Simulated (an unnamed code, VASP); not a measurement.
**TaSi2 in VASP and in the unnamed code**

```xyz
9
Lattice="4.7779 0.0000 0.0000 -2.3890 4.1378 0.0000 0.0000 0.0000 6.5660" Properties=species:S:1:pos:R:3 pbc="T T T"
Ta   -1.1945    2.0689    1.0943
Ta    1.1945    2.0689    5.4716
Ta    2.3890    0.0000    3.2830
Si    2.3890    2.8241    3.2830
Si   -1.2513    3.4810    5.4716
Si    1.2513    3.4810    1.0943
Si    0.0000    1.3137    3.2830
Si    3.6402    0.6569    5.4716
Si    1.1377    0.6569    1.0943
```

Alike in both runs: functional r2SCAN; k mesh 12 × 12 × 8; occupations fermi-dirac, width 0.15 eV; no spin polarisation.

The unnamed code relaxed the structure, and its values are those at the end. VASP's run is a single point on that final structure, the one shown.

|  | VASP | unnamed code |
| --- | --- | --- |
| version | VASP 6.6.1 | unnamed code |
| potentials or method | VASP PAW PBE potentials, release 64 (Ta_pv, Si) | scalar-relativistic, plane waves, PAW |
| plane-wave cutoff (eV) | 520 | 600 |
| valence electrons in the cell | 57 | 63 |

The unnamed code gave:

* gap on the k mesh at the Fermi level (eV): none
* pressure (GPa): 0.0
* rms of the force components (eV/Å): 0.000

Task: What did VASP give for the same quantities?

Result: gap on the k mesh at the Fermi level (eV): none; pressure (GPa): 0.1; rms of the force components (eV/Å): 0.004.

VASP's potentials were made for PBE, not for r2SCAN. A gap of «none» marks a metal or a gap that the smearing closes. VASP's potentials hold 57 valence electrons a cell and the unnamed code's 63, so a difference there can come from the potentials and not from the codes.

Spin-orbit coupling is off throughout.

Time and hardware:

- unnamed code: 87 s of wall time on 8 threads of an AMD EPYC 7R43 (Zen 3), started by `dft run input.yaml --threads 8 --pin off --max-ram 24576MiB --backend cpu --events-out ev --progress --plain --runs-dir out`.

Each run was timed once on a shared host, so it is rough. The unnamed code's time covers its whole relaxation, of 5 steps. The unnamed code was a development build.
